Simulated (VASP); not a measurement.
# NaTlTe2 (P-4m2) in VASP: a series of runs, part 2 of 2

VASP 6.6.1. The steps go on from the part before.

### Step 4. Single point, PBE

This run uses another cell than the first one, of 41.29 Å³/atom.

Contents of INCAR:

```
ALGO = Normal ; EDIFF = 1E-7
ENCUT = 520 ; GGA = PE
ISIF = 2 ; ISMEAR = -1
LASPH = T ; LCHARG = T
LELF = T ; LREAL = F
LVHAR = T ; LWAVE = F
NBANDS = 24 ; NELM = 80
PREC = Accurate ; SIGMA = 0.02
```

Contents of KPOINTS:

```
k-points
0
Gamma
  4 4 4
```

Contents of POSCAR:

```
NaTlTe2
1.0
    4.7027225014      0.0000000000      0.0000000000
    0.0000000000      4.7027225014      0.0000000000
    0.0000000000      0.0000000000      7.4681688310
Na Te Tl
1 2 1
Direct
    0.0000000000      0.0000000000      0.0000000000
    0.0000000000      0.5000000000      0.2678112329
    0.5000000000      0.0000000000      0.7321887671
    0.5000000000      0.5000000000      0.5000000000
```

Potentials or basis: VASP PAW PBE potentials, release 64 (Na_pv, Te, Tl_d).

Launch:

```
$ cat potpaw_PBE.64/Na_pv/POTCAR potpaw_PBE.64/Te/POTCAR potpaw_PBE.64/Tl_d/POTCAR > POTCAR
$ mpirun -np 1 vasp_std > vasp.out
```

OUTCAR:

```text
EDIFF = 1E-7
   ENCUT = 520
   GGA = PE
   ISIF = 2
   ISMEAR = -1
   LASPH = T
   LREAL = F
   NELM = 80
   PREC = Accurate

 ion  position               nearest neighbor table
   1  0.000  0.000  0.000-   2 3.09   3 3.09   2 3.09   3 3.09
   2  0.000  0.500  0.268-   4 2.92   4 2.92   1 3.09   1 3.09
   3  0.500  0.000  0.732-   4 2.92   4 2.92   1 3.09   1 3.09
   4  0.500  0.500  0.500-   2 2.92   3 2.92   3 2.92   2 2.92

  LATTYP: Found a simple tetragonal cell.
 ALAT       =     4.7027225014
 C/A-ratio  =     1.5880522035

  Lattice vectors:

 A1 = (   4.7027225014,   0.0000000000,   0.0000000000)
 A2 = (   0.0000000000,   4.7027225014,   0.0000000000)
 A3 = (   0.0000000000,   0.0000000000,   7.4681688310)

Analysis of symmetry for initial positions (statically):
=====================================================================
 Subroutine PRICEL returns:
 Original cell was already a primitive cell.
[... 162 lines left out ...]
  ---------------------------------------------------
  free energy    TOTEN  =       -11.29684373 eV

  energy without entropy =      -11.29454918  energy(sigma->0) =      -11.29569645

 E-fermi :   1.7380     XC(G=0):  -7.3923

 val. band max:        1.7048891629   @ k =   0.0000   0.0000   0.0000
 cond. band min:       2.1338104088   @ k =   0.5000   0.0000   0.5000
 fundamental gap:      0.4289212459
 Fermi energy:         1.7379562285

 k-point     1 :       0.0000    0.0000    0.0000
  band No.  band energies     occupation
      1     -21.5350      2.00000
      2     -21.5350      2.00000
      3     -21.4950      2.00000
      4      -9.6080      2.00000
      5      -9.3171      2.00000
      6      -9.3171      2.00000
[... 475 lines left out ...]
     23       7.7976      0.00000
     24       8.1442      0.00000

------------------------ aborting loop because EDIFF is reached ----------------------------------------

  FORCE on cell =-STRESS in cart. coord.  units (eV):
  Direction    XX          YY          ZZ          XY          YZ          ZX
  --------------------------------------------------------------------------------------
  -------------------------------------------------------------------------------------
  Total        0.1369059      0.1369059     -0.0007754      0.0000000      0.0000000      0.0000000
  in kB        1.3280663      1.3280663     -0.0075220      0.0000000      0.0000000      0.0000000
  external PRESSURE =       0.8828702 kB  Pullay stress =       0.0000000 kB

 VOLUME and BASIS-vectors are now :
 -----------------------------------------------------------------------------
  energy-cutoff  :      520.00
  volume of cell :      165.16
      direct lattice vectors                 reciprocal lattice vectors
     4.702722501  0.000000000  0.000000000     0.212642783  0.000000000  0.000000000
     0.000000000  4.702722501  0.000000000     0.000000000  0.212642783  0.000000000
     0.000000000  0.000000000  7.468168831     0.000000000  0.000000000  0.133901633

 POSITION                                       TOTAL-FORCE (eV/Angst)
 -----------------------------------------------------------------------------------
      0.00000      0.00000      0.00000         0.000000      0.000000      0.000000
      0.00000      2.35136      2.00006         0.000000     -0.000000     -0.004234
      2.35136      0.00000      5.46811         0.000000     -0.000000      0.004234
      2.35136      2.35136      3.73408         0.000000     -0.000000      0.000000
 -----------------------------------------------------------------------------------
    total drift:                                0.000000      0.000000      0.000000

  FREE ENERGIE OF THE ION-ELECTRON SYSTEM (eV)
  ---------------------------------------------------
  free  energy   TOTEN  =       -11.2968437291 eV

  energy  without entropy=      -11.2945491799  energy(sigma->0) =      -11.29569645
```

Run time: 1.8 min. Hardware: 1 thread of Oxide Virtual Turin-like, shared host; peak memory 0.26 GiB.

Results:

```
Free energy            : -11.2968 eV
Pressure               : 0.1 GPa
Largest force          : 0.004 eV/Å
Band gap on the k mesh : 0.01 eV
```

Forces on the atoms (eV/Å):
```
Na   0.000  0.000  0.000
Te   0.000  0.000 -0.004
Te   0.000  0.000  0.004
Tl   0.000  0.000  0.000
```

Caveat: the smearing spreads over this small gap; spin-orbit coupling is left out, which moves the levels of the heavy elements.

### Step 5. Single point, PBE (42.53 Å³/atom)

This run uses another cell than the first one, of 42.53 Å³/atom.

Contents of INCAR:

```
SYSTEM = NaTlTe2
ALGO = Normal
EDIFF = 1E-6
ENCUT = 520
GGA = PE
ISIF = 2
ISMEAR = -1
LASPH = .TRUE.
LCHARG = .FALSE.
LREAL = .FALSE.
LWAVE = .FALSE.
NBANDS = 24
NELM = 80
PREC = Accurate
SIGMA = 0.02
```

Contents of KPOINTS:

```
k-points
0
G
  4 4 4
  0 0 0
```

Contents of POSCAR:

```
NaTlTe2
1.0
    4.7492871386      0.0000000000      0.0000000000
    0.0000000000      4.7492871386      0.0000000000
    0.0000000000      0.0000000000      7.5421159058
Na Te Tl
1 2 1
Direct
    0.0000000000      0.0000000000      0.0000000000
    0.0000000000      0.5000000000      0.2678112329
    0.5000000000      0.0000000000      0.7321887671
    0.5000000000      0.5000000000      0.5000000000
```

Launch:

```
$ cat potpaw_PBE.64/Na_pv/POTCAR potpaw_PBE.64/Te/POTCAR potpaw_PBE.64/Tl_d/POTCAR > POTCAR
$ mpirun -np 1 vasp_std > vasp.out
```

Run time: 1.7 min. Hardware: 1 thread of Oxide Virtual Turin-like, shared host; peak memory 0.26 GiB.

It converged, with:

* Free energy: -11.2904 eV
* Pressure: -0.5 GPa
* Largest force: 0.073 eV/Å
* Band gap on the k mesh: zero (filled and empty bands touch)

Forces in eV/Å, atoms in the order of the input:
```
Na   0.000  0.000  0.000
Te   0.000  0.000  0.073
Te   0.000  0.000 -0.073
Tl   0.000  0.000  0.000
```

Stress tensor (GPa, compression positive):
```
-0.45  0.00  0.00
 0.00 -0.45  0.00
 0.00  0.00 -0.67
```

Levels at points of the mesh, in eV from the Fermi level:
| k point | band 13 | band 14 | band 15 | band 16 | band 17 | band 18 | band 19 | band 20 |
| --- | --- | --- | --- | --- | --- | --- | --- | --- |
| (0.00, 0.00, 0.00) | -1.30 | -0.46 | -0.07 | -0.04 | -0.04 | 2.58 | 3.86 | 4.77 |
| (0.50, 0.00, 0.00) | -1.60 | -1.33 | -0.95 | -0.07 | 1.03 | 4.29 | 4.73 | 4.75 |
| (0.50, 0.50, 0.00) | -1.58 | -1.51 | -1.51 | -0.83 | 1.09 | 3.02 | 3.02 | 4.71 |
| (0.00, 0.00, 0.50) | -1.23 | -1.23 | -0.19 | -0.19 | 0.91 | 2.60 | 4.50 | 4.97 |
| (0.50, 0.00, 0.50) | -1.14 | -0.94 | -0.67 | -0.07 | 0.36 | 3.59 | 4.45 | 4.50 |
| (0.50, 0.50, 0.50) | -1.58 | -1.58 | -1.25 | -1.24 | 1.75 | 4.01 | 4.01 | 5.18 |

Caveat: spin-orbit coupling is left out, which moves the levels of the heavy elements.

### Step 6. Overview

```tsv
cell	gap on the mesh (eV)	pressure (GPa)	largest force (eV/Å)
a = 4.607, b = 4.607, c = 7.316 Å, 4 atoms	0.09	1.7	0.20
a = 4.655, b = 4.655, c = 7.393 Å, 4 atoms	0.05	0.8	0.09
a = 4.703, b = 4.703, c = 7.468 Å, 4 atoms	0.01	0.1	-
a = 4.749, b = 4.749, c = 7.542 Å, 4 atoms	none	-0.5	0.07
```

Alike in all rows: task single point; level PBE; potentials or basis VASP PAW PBE potentials, release 64 (Na_pv, Te, Tl_d); no spin polarisation; k mesh 4 × 4 × 4; cutoff (eV) 520; smearing fermi-dirac 0.02 eV.

Caveats: spin-orbit coupling is left out, which moves the levels of the heavy elements; the smearing spreads over this small gap (at least some runs).

Total energies depend on the potentials used, so only differences within one code and one set of settings carry meaning.

The gap in the log of VASP goes by the Fermi energy; the results here count the filled bands.